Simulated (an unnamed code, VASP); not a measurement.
## One calculation of Rb4As, two programs

```
Rb As
1.0
     5.75760    0.00000    0.00000
     0.00000    5.75760    0.00000
     0.00000    0.00000    5.75760
Rb As
4 1
Direct
  0.50000 0.00000 0.00000
  0.00000 0.50000 0.00000
  0.00000 0.00000 0.50000
  0.50000 0.50000 0.50000
  0.00000 0.00000 0.00000
```

Change from the starting cell: species swapped into the Co4N type (Pm-3m, No. 221).

Alike in both runs: task relaxation of cell and atoms; functional PBE; k mesh 4 × 4 × 4; occupations gaussian, width 0.1 eV; no spin polarisation.

```csv
,VASP,unnamed code
version,VASP 6.6.1,unnamed code
potentials or method,"VASP PAW PBE potentials, release 64 (Rb_sv, As_d)","scalar-relativistic, plane waves, PAW"
plane-wave cutoff (eV),510,420
valence electrons in the cell,51,51
```

The unnamed code gave:

| Item | Value |
| --- | --- |
| gap on the k mesh at the Fermi level, each at its own relaxed structure (eV) | none |
| relaxed volume (Å³/atom) | 65.35 |
| relaxed length of the cell vector where the two differ most in proportion (Å) | 6.888 |

**Question.** Which values does VASP return?

**Answer.** gap on the k mesh at the Fermi level, each at its own relaxed structure (eV): none; relaxed volume (Å³/atom): 68.69; relaxed length of the cell vector where the two differ most in proportion (Å): 7.003.

A gap of «none» marks a metal or a gap that the smearing closes.

Noted on VASP's run: the volume moved by over 15 %.

Time and hardware:

- unnamed code: 25 s of wall time on 1 thread of an Arm Neoverse V2, started by `dft run input.yaml --threads 1 --pin off --max-ram 2048MiB --backend cpu --events-out ev --progress --plain --runs-dir out`.

Each run was timed once on a shared host, so it is rough. The unnamed code's time covers its whole relaxation, of 6 steps. The unnamed code was a development build.
